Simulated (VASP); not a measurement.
# WS2 in VASP: single point with PBEsol

Aim: the single point of WS2 with PBEsol.

Everything below comes from runs of VASP 6.6.1. Logs are shortened: lines on timing, memory, paths and dates and some standing lists are left out, and cuts for length are marked.

### Step 1. The cell of the first run

The cell holds a sheet with vacuum, 3 atoms: a = 3.146 Å, b = 3.146 Å, c = 30.080 Å, α = 90.00°, β = 90.00°, γ = 120.00°.

### Step 2. Single point, PBEsol

The input, INCAR:

```
SYSTEM = WS2
PREC = Accurate
ENCUT = 400
EDIFF = 1E-6
ISMEAR = 0
SIGMA = 0.03
LREAL = .False.
LASPH = .True.
NELM = 120
ALGO = Normal
ISIF = 2
LWAVE = .False.
LCHARG = .False.
LDIPOL = .True.
IDIPOL = 3
DIPOL = 0.5 0.5 0.285
GGA = PS
NBANDS = 20
GGA_COMPAT = .False.
NELMDL = -8
```

The input, KPOINTS:

```
Automatic mesh
0
Gamma
  12 12 1
  0 0 0
```

The input, POSCAR:

```
WS2
1.0
    3.1458462213      0.0000000000      0.0000000000
   -1.5729231106      2.7243827440      0.0000000000
    0.0000000000      0.0000000000     30.0800000023
S W
2 1
Direct
    0.6666666667      0.3333333333      0.2328140695
    0.6666666667      0.3333333333      0.3369997602
    0.3333333333      0.6666666667      0.2849069149
```

Potentials or basis: VASP PAW PBE potentials, release 64 (S, W_sv).

Run with:

```sh
$ cat potpaw_PBE.64/S/POTCAR potpaw_PBE.64/W_sv/POTCAR > POTCAR
$ mpirun -np 1 vasp_std > vasp.out
```

OUTCAR:

```text
SYSTEM = WS2
   PREC = Accurate
   ENCUT = 400
   EDIFF = 1E-6
   ISMEAR = 0
   LREAL = .False.
   LASPH = .True.
   NELM = 120
   ISIF = 2
   GGA = PS
   NELMDL = -8

 ion  position               nearest neighbor table
   1  0.667  0.333  0.233-   3 2.40   3 2.40   3 2.40
   2  0.667  0.333  0.337-   3 2.40   3 2.40   3 2.40
   3  0.333  0.667  0.285-   2 2.40   2 2.40   2 2.40   1 2.40   1 2.40   1 2.40

  LATTYP: Found a hexagonal cell.
 ALAT       =     3.1458462213
 C/A-ratio  =     9.5618151322

  Lattice vectors:

 A1 = (   3.1458462213,   0.0000000000,   0.0000000000)
 A2 = (  -1.5729231106,   2.7243827440,   0.0000000000)
 A3 = (   0.0000000000,   0.0000000000,  30.0800000023)

Analysis of symmetry for initial positions (statically):
=====================================================================
 Subroutine PRICEL returns:
 Original cell was already a primitive cell.

 Routine SETGRP: Setting up the symmetry group for a
 hexagonal supercell.

 Subroutine GETGRP returns: Found 12 space group operations
 (whereof  6 operations were pure point group operations)
 out of a pool of 24 trial point group operations.

The static configuration has the point symmetry C_3v.
 The point group associated with its full space group is D_3h.

Analysis of symmetry for dynamics (positions and initial velocities):
=====================================================================
 Subroutine PRICEL returns:
 Original cell was already a primitive cell.

 Routine SETGRP: Setting up the symmetry group for a
 hexagonal supercell.

 Subroutine GETGRP returns: Found 12 space group operations
 (whereof  6 operations were pure point group operations)
 out of a pool of 24 trial point group operations.

The dynamic configuration has the point symmetry C_3v.
 The point group associated with its full space group is D_3h.

 Subroutine INISYM returns: Found 12 space group operations
 (whereof  6 operations are pure point group operations),
 and found     1 'primitive' translations

----------------------------------------------------------------------------------------

                                     Primitive cell

  volume of cell :     257.8003

  direct lattice vectors                    reciprocal lattice vectors
     3.145846221  0.000000000  0.000000000     0.317879492  0.183527811  0.000000000
    -1.572923111  2.724382744  0.000000000     0.000000000  0.367055621  0.000000000
[... 86 lines left out ...]
   NFREE  =      0    steps in history (QN), initial steepest desc. (CG)
   ISIF   =      2    stress and relaxation
   ISYM   =      2    0-nonsym 1-usesym 2-fastsym
   POTIM  = 0.5000    time-step for ionic-motion
   TEBEG  =    0.0;   TEEND  =   0.0 temperature during run
   PSTRESS=    0.0 pullay stress
   NELECT =      26.0000    total number of electrons
   NUPDOWN=      -1.0000    fix difference up-down
   EMIN   =  10.00;   EMAX   =-10.00  energy-range for DOS
   EFERMI =   0.00;   METHOD = LEGACY
   ISMEAR =     0;   SIGMA  =   0.03  broadening in eV -4-tet -1-fermi 0-gaus
   EFERMI_NEDOS =   21; number of points for ismear=-14 and -15
   IALGO  =     38    algorithm
   IMIX   =      4    mixing-type and parameters
     AMIX     =   0.40;   BMIX     =  1.00
     AMIX_MAG =   1.60;   BMIX_MAG =  1.00
  volume/ion in A,a.u.               =      85.93       579.91
  Fermi-wavevector in a.u.,A,eV,Ry     =   0.762029  1.440026  7.900741  0.580688
  Thomas-Fermi vector in A             =   1.861400
   LORBIT       =      0    0 simple, 1 ext, 2 COOP (PROOUT), +10 PAW based schemes
   GGA     = PS    functional components
   LHFCALC =     F    Hartree Fock is set to
   AEXX    =    0.0000 exact exchange contribution
   IVDW    =     0    specifies the selected vdW correction
   LEPSILON=     F    determine dielectric tensor
   LRPA    =     F    only Hartree local field effects (RPA)
 non-spin polarized calculation
 Gauss-broadening in eV      SIGMA  =   0.03
  energy-cutoff  :      400.00
  volume of cell :      257.80
 maximum number of plane-waves:      4705
 NGX is ok and might be reduce to    24

 dipolmoment           0.000000      0.000000     -0.000026 electrons x Angstroem

 number of electron      25.9999996 magnetization

 dipolmoment           0.000000      0.000000      0.000005 electrons x Angstroem

 Free energy of the ion-electron system (eV)
  ---------------------------------------------------
  ext. energy  EPLUGINS =         0.00000000
  ---------------------------------------------------
  free energy    TOTEN  =       -25.24741430 eV

  energy without entropy =      -25.24741430  energy(sigma->0) =      -25.24741430

 E-fermi :  -2.9581     XC(G=0):  -2.6183

 val. band max:       -3.1359428557   @ k =   0.3333   0.3333   0.0000
 cond. band min:      -1.1952151486   @ k =   0.3333   0.3333   0.0000
 fundamental gap:      1.9407277071
 Fermi energy:        -2.9580538928

 k-point     1 :       0.0000    0.0000    0.0000
  band No.  band energies     occupation
      1     -77.0422      2.00000
      2     -41.3196      2.00000
      3     -41.1250      2.00000
      4     -41.1250      2.00000
      5     -18.0272      2.00000
      6     -16.3341      2.00000
[... 426 lines left out ...]
     19       4.0589      0.00000
     20       6.2374      0.00000

------------------------ aborting loop because EDIFF is reached ----------------------------------------

 vacuum level on the upper side and lower side of the slab       (xc-potential included)        -0.008        -0.008

  FORCE on cell =-STRESS in cart. coord.  units (eV):
  Direction    XX          YY          ZZ          XY          YZ          ZX
  --------------------------------------------------------------------------------------
  -------------------------------------------------------------------------------------
  Total        0.0320227      0.0320227      0.0339276      0.0000000     -0.0000000      0.0000000
  in kB        0.1990144      0.1990144      0.2108534      0.0000000     -0.0000000      0.0000000
  external PRESSURE =       0.2029607 kB  Pullay stress =       0.0000000 kB

 VOLUME and BASIS-vectors are now :
 -----------------------------------------------------------------------------
  energy-cutoff  :      400.00
  volume of cell :      257.80
      direct lattice vectors                 reciprocal lattice vectors
     3.145846221  0.000000000  0.000000000     0.317879492  0.183527811  0.000000000
    -1.572923111  2.724382744  0.000000000     0.000000000  0.367055621  0.000000000
     0.000000000  0.000000000 30.080000002     0.000000000  0.000000000  0.033244681

 POSITION                                       TOTAL-FORCE (eV/Angst)
 -----------------------------------------------------------------------------------
      1.57292      0.90813      7.00305        -0.000000      0.000000     -0.019083
      1.57292      0.90813     10.13695        -0.000000      0.000000      0.019083
     -0.00000      1.81626      8.57000         0.000000     -0.000000      0.000000
 -----------------------------------------------------------------------------------
    total drift:                               -0.000000      0.000000      0.000195

  FREE ENERGIE OF THE ION-ELECTRON SYSTEM (eV)
  ---------------------------------------------------
  free  energy   TOTEN  =       -25.2474143046 eV

  energy  without entropy=      -25.2474143046  energy(sigma->0) =      -25.24741430

 vacuum level on the upper side and lower side of the slab         2.562         2.562
```

OSZICAR:

```text
N       E                     dE             d eps       ncg     rms          rms(c)
DAV:   1     0.163629714261E+03    0.16363E+03   -0.11769E+04   928   0.808E+02
DAV:   2    -0.111230271787E+02   -0.17475E+03   -0.16799E+03  1076   0.208E+02
DAV:   3    -0.263309786056E+02   -0.15208E+02   -0.15153E+02  1100   0.626E+01
[... 19 lines left out ...]
DAV:  23    -0.252474085976E+02   -0.90551E-05   -0.33946E-07   732   0.202E-03    0.324E-03
DAV:  24    -0.252474109208E+02   -0.23231E-05   -0.68928E-08   664   0.126E-03    0.267E-03
DAV:  25    -0.252474123544E+02   -0.14337E-05   -0.34898E-08   548   0.898E-04    0.557E-04
DAV:  26    -0.252474139973E+02   -0.16429E-05   -0.47193E-08   644   0.654E-04    0.120E-03
DAV:  27    -0.252474143046E+02   -0.30734E-06   -0.28723E-09   572   0.276E-04
   1 F= -.25247414E+02 E0= -.25247414E+02  d E =-.126237E-18
```

Wall time 1.7 min (1 thread of Intel Xeon 8481C, shared host); peak memory 0.34 GiB.

What came out:

| Item | Value |
| --- | --- |
| Free energy | -25.2474 eV |
| Largest force | 0.019 eV/Å |
| Band gap on the k mesh | 1.94 eV |

Forces in eV/Å, atoms in the order of the input:
```
S    0.000  0.000 -0.019
S    0.000  0.000  0.019
W    0.000  0.000  0.000
```

Caveat: the PAW data sets were made with another functional, which shifts forces and pressure a little; spin-orbit coupling is left out, which moves the levels of the heavy elements.
